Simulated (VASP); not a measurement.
Wanted: the native input for a VASP 6.6.1 run.

```yaml
Task: single point
Functional: PBE
Potentials_or_basis: VASP PAW PBE potentials, release 64 (Au)
Cutoff: 500 eV
k_mesh: 8 × 8 × 8
Occupations: gaussian, width 0.1 eV
Spin: no spin polarisation
Dipole_correction: no
Further_INCAR_settings: ALGO = Normal; EDIFF = 1e-06; NBANDS = 12
```

The structure of Au lies in POSCAR:

```
Au
1.0
    0.0000000000      2.0828567335      2.0828567335
    2.0828567335      0.0000000000      2.0828567335
    2.0828567335      2.0828567335      0.0000000000
Au
1
Direct
    0.0000000000      0.0000000000      0.0000000000
```

One way to write it, as run:

INCAR

```
SYSTEM = Au
  PREC = Accurate
  ENCUT = 500
  EDIFF = 1E-6
  ISMEAR = 0
  SIGMA = 0.1
  LREAL = .False.
  LASPH = .True.
  NELM = 120
  ALGO = Normal
  ISIF = 2
  LWAVE = .False.
  LCHARG = .False.
  GGA = PE
  NBANDS = 12
  GGA_COMPAT = .False.
```

KPOINTS

```
regular mesh
0
Gamma
  8 8 8
  0 0 0
```

Potentials or basis: VASP PAW PBE potentials, release 64 (Au).

The run is started by

```console
$ cat potpaw_PBE.64/Au/POTCAR > POTCAR
$ mpirun -np 1 vasp_std > vasp.out
```

It gave:

```
Pressure               : -0.3 GPa
Band gap on the k mesh : zero (an odd number of electrons rules out a gap without spin polarisation)
```

Caveat: spin-orbit coupling is left out, which moves the levels of the heavy elements.

It took 5 s on 1 thread of Intel Xeon 8481C (shared host), peak memory 0.14 GiB.
